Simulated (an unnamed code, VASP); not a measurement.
One calculation of SiO2, two programs

```xyz
24
Lattice="7.1600 0.0000 0.0000 0.0000 7.1600 0.0000 0.0000 0.0000 7.1600" Properties=species:S:1:pos:R:3 pbc="T T T"
Si    2.0099    2.0099    2.0099
Si    1.5701    5.1501    5.5899
Si    5.5899    1.5701    5.1501
Si    5.1501    5.5899    1.5701
Si    7.3074    7.3074    7.3074
Si    3.4326   -0.1474    3.7274
Si    3.7274    3.4326   -0.1474
Si   -0.1474    3.7274    3.4326
O     1.0779    1.0779    1.0779
O     2.5021    6.0821    4.6579
O     4.6579    2.5021    6.0821
O     6.0821    4.6579    2.5021
O     4.5811    4.7369    0.3110
O     6.1589    2.4231    3.8910
O     1.0011    6.0031    6.8490
O     2.5789    1.1569    3.2690
O     0.3110    4.5811    4.7369
O     3.8910    6.1589    2.4231
O     6.8490    1.0011    6.0031
O     3.2690    2.5789    1.1569
O     4.7369    0.3110    4.5811
O     2.4231    3.8910    6.1589
O     6.0031    6.8490    1.0011
O     1.1569    3.2690    2.5789
```

Alike in both runs: task electric field gradients; functional r2SCAN; k mesh 4 × 4 × 4; occupations fermi-dirac, width 0.02 eV; no spin polarisation.

|  | VASP | unnamed code |
| --- | --- | --- |
| version | VASP 6.6.1 | unnamed code |
| potentials or method | VASP PAW PBE potentials, release 64 (Si, O) | plane-wave PAW, scalar-relativistic |
| plane-wave cutoff (eV) | 520 | 500 |
| valence electrons in the cell | 128 | 128 |

|  | VASP | unnamed code | unnamed code less VASP |
| --- | --- | --- | --- |
| gap on the k mesh at the Fermi level (eV) | 6.29 | 6.30 | +0.004 |
| pressure (GPa) | -3.4 | -3.5 | -0.15 |
| rms of the force components (eV/Å) | 0.105 | 0.105 | -0.0002 |
| size of Vzz on the site where it differs most (V/Å²) | 99.0 | 104.8 | +5.84 |

VASP's potentials were made for PBE, not for r2SCAN. Atom by atom the forces differ by 0.009 eV/Å (rms over components).

Cost of the runs:

|  | VASP | unnamed code |
| --- | --- | --- |
| wall time | not given | 109 s |
| run on | 1 core | 1 thread |
| processor | Intel Xeon 6975P-C (Granite Rapids) | Arm Neoverse V1 |
| launch command | `mpirun -np 1 vasp_std > vasp.out` | `dft run input.yaml --threads 1 --pin off --max-ram 3072MiB --backend cpu --events-out ev --progress --plain --runs-dir out` |

Each time is that of a single run on a shared host, so it is rough. A run may also have computed things that aren't shown. The unnamed code was a development build. These times show the scale of the cost.
